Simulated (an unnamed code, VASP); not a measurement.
# SiC: VASP beside the unnamed code

```
Si C
1.0
     3.84251    0.00000    0.00000
    -1.92125    3.32771    0.00000
     0.00000    0.00000    5.41763
Si C
2 2
Direct
  0.33330 0.66670 0.07500
  0.66670 0.33330 0.92500
  0.33330 0.66670 0.33796
  0.66670 0.33330 0.66204
```

Alike in both runs: task single point; functional HSE06; k mesh 3 × 3 × 2; no spin polarisation.

|  | VASP | unnamed code |
| --- | --- | --- |
| version | VASP 6.6.1 | unnamed code |
| potentials or method | VASP PAW PBE potentials, release 64 (Si, C), cutoff 520 eV | PAW plane waves |
| occupations | fermi-dirac, width 0.1 eV | fermi-dirac |
| valence electrons in the cell | 16 | 16 |

VASP gave:

```
rms of the force components (eV/Å) : 10.975
```

**Question.** Which values does the unnamed code return?

**Answer.** rms of the force components (eV/Å): 11.125.

Atom by atom the forces differ by 0.151 eV/Å (rms over components). The unnamed code's warnings: stress exchange threshold loose, stress scf threshold loose, structure snapped to symmetry.

The k mesh is coarse, so the values compare programs but aren't converged.
